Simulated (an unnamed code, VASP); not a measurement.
**One calculation of KY3F10, two programs**

File POSCAR:

```
KY3F10
1.0
    0.0000000000      5.7652534417      5.7652534417
    5.7652534417      0.0000000000      5.7652534417
    5.7652534417      5.7652534417      0.0000000000
K Y F
2 6 20
Direct
    0.7500000000      0.7500000000      0.7500000000
    0.2500000000      0.2500000000      0.2500000000
    0.7599188700      0.7599188700      0.2400811300
    0.2400811300      0.7599188700      0.2400811300
    0.7599188700      0.2400811300      0.2400811300
    0.2400811300      0.2400811300      0.7599188700
    0.7599188700      0.2400811300      0.7599188700
    0.2400811300      0.7599188700      0.7599188700
    0.8878354867      0.8878354867      0.3364935400
    0.8878354867      0.3364935400      0.8878354867
    0.3364935400      0.8878354867      0.8878354867
    0.8878354867      0.8878354867      0.8878354867
    0.1121645133      0.1121645133      0.6635064600
    0.1121645133      0.6635064600      0.1121645133
    0.6635064600      0.1121645133      0.1121645133
    0.1121645133      0.1121645133      0.1121645133
    0.5000000000      0.5000000000      0.8318234700
    0.1681765300      0.5000000000      0.8318234700
    0.5000000000      0.1681765300      0.8318234700
    0.1681765300      0.8318234700      0.5000000000
    0.5000000000      0.8318234700      0.5000000000
    0.5000000000      0.8318234700      0.1681765300
    0.8318234700      0.1681765300      0.5000000000
    0.8318234700      0.5000000000      0.1681765300
    0.8318234700      0.5000000000      0.5000000000
    0.5000000000      0.5000000000      0.1681765300
    0.5000000000      0.1681765300      0.5000000000
    0.1681765300      0.5000000000      0.5000000000
```

INCAR.step1

```
SYSTEM = KY3F10
PREC = Accurate
ENCUT = 520
ISMEAR = -1
SIGMA = 0.02
LREAL = Auto
LASPH = .TRUE.
NELM = 100
NBANDS = 132
GGA = PE
ALGO = Normal
EDIFF = 1E-4
LWAVE = .TRUE.
LCHARG = .FALSE.
LUSENCCL = .FALSE.
```

File INCAR.step2:

```
SYSTEM = KY3F10
PREC = Accurate
ENCUT = 520
EDIFF = 1E-8
ISMEAR = -1
SIGMA = 0.02
LREAL = Auto
LASPH = .TRUE.
NELM = 100
ALGO = Normal
ISIF = 2
LWAVE = .FALSE.
LCHARG = .FALSE.
METAGGA = R2SCAN
LMIXTAU = .TRUE.
LEFG = .TRUE.
NBANDS = 132
ISTART = 1
LUSENCCL = .FALSE.
```

File KPOINTS:

```
regular mesh
0
G
  4 4 4
  0 0 0
```

Input for the unnamed code:

```yaml
crystal:
  lattice:
    - [0.0, 5.7652534417, 5.7652534417]
    - [5.7652534417, 0.0, 5.7652534417]
    - [5.7652534417, 5.7652534417, 0.0]
  atoms:
    - { symbol: K, position: [0.75, 0.75, 0.75] }
    - { symbol: K, position: [0.25, 0.25, 0.25] }
    - { symbol: "Y", position: [0.75991887, 0.75991887, 0.24008113] }
    - { symbol: "Y", position: [0.24008113, 0.75991887, 0.24008113] }
    - { symbol: "Y", position: [0.75991887, 0.24008113, 0.24008113] }
    - { symbol: "Y", position: [0.24008113, 0.24008113, 0.75991887] }
    - { symbol: "Y", position: [0.75991887, 0.24008113, 0.75991887] }
    - { symbol: "Y", position: [0.24008113, 0.75991887, 0.75991887] }
    - { symbol: F, position: [0.8878354867, 0.8878354867, 0.33649354] }
    - { symbol: F, position: [0.8878354867, 0.33649354, 0.8878354867] }
    - { symbol: F, position: [0.33649354, 0.8878354867, 0.8878354867] }
    - { symbol: F, position: [0.8878354867, 0.8878354867, 0.8878354867] }
    - { symbol: F, position: [0.1121645133, 0.1121645133, 0.66350646] }
    - { symbol: F, position: [0.1121645133, 0.66350646, 0.1121645133] }
    - { symbol: F, position: [0.66350646, 0.1121645133, 0.1121645133] }
    - { symbol: F, position: [0.1121645133, 0.1121645133, 0.1121645133] }
    - { symbol: F, position: [0.5, 0.5, 0.83182347] }
    - { symbol: F, position: [0.16817653, 0.5, 0.83182347] }
    - { symbol: F, position: [0.5, 0.16817653, 0.83182347] }
    - { symbol: F, position: [0.16817653, 0.83182347, 0.5] }
    - { symbol: F, position: [0.5, 0.83182347, 0.5] }
    - { symbol: F, position: [0.5, 0.83182347, 0.16817653] }
    - { symbol: F, position: [0.83182347, 0.16817653, 0.5] }
    - { symbol: F, position: [0.83182347, 0.5, 0.16817653] }
    - { symbol: F, position: [0.83182347, 0.5, 0.5] }
    - { symbol: F, position: [0.5, 0.5, 0.16817653] }
    - { symbol: F, position: [0.5, 0.16817653, 0.5] }
    - { symbol: F, position: [0.16817653, 0.5, 0.5] }
kpoints:
  mp_grid: { grid: [4, 4, 4] }
scf:
  occupations: { method: fermi_dirac, width: 0.02 }
hamiltonian:
  xc: r2scan
  pseudopotentials: { kind: paw }
output:
  forces: true
  stress: true
  populations: true
  efg: { quadrupole_moments_barn: { K: 0.0603 }, contact_densities: true }
```

Alike in both runs: task electric field gradients; functional r2SCAN; k mesh 4 × 4 × 4; occupations fermi-dirac, width 0.02 eV; no spin polarisation.

|  | VASP | unnamed code |
| --- | --- | --- |
| version | VASP 6.6.1 | unnamed code |
| potentials or method | VASP PAW PBE potentials, release 64 (K_sv, Y_sv, F) | plane-wave PAW, scalar-relativistic |
| plane-wave cutoff (eV) | 520 | 500 |
| valence electrons in the cell | 224 | 224 |

VASP gave:

```
gap on the k mesh at the Fermi level (eV)            : 7.62
pressure (GPa)                                       : 0.1
rms of the force components (eV/Å)                   : 0.005
size of Vzz on the site where it differs most (V/Å²) : 39.6
```

Question: Which values does the unnamed code return?

Answer: gap on the k mesh at the Fermi level (eV): 7.64; pressure (GPa): 0.2; rms of the force components (eV/Å): 0.005; size of Vzz on the site where it differs most (V/Å²): 42.3.

VASP's potentials were made for PBE, not for r2SCAN. Atom by atom the forces differ by 0.003 eV/Å (rms over components). With one functional, cell and mesh, what is left measures potentials, basis and numerics.

How long it took:

|  | unnamed code | VASP |
| --- | --- | --- |
| wall time | 160 s | not given |
| run on | 1 thread | 1 MPI rank |
| processor | Arm Neoverse N1 | AMD EPYC 7R13 (Zen 3) |
| GPUs | none | 1 NVIDIA H100 GPU |
| launch command | `dft run input.yaml --threads 1 --pin off --max-ram 2560MiB --backend cpu --events-out ev --progress --plain --runs-dir out` | `mpirun -np 1 vasp_std > vasp.out` |

Each time is that of a single run on a host shared with other jobs, which can slow it. A time includes anything else that the run computed. The unnamed code was a development build. These times show the scale of the cost.
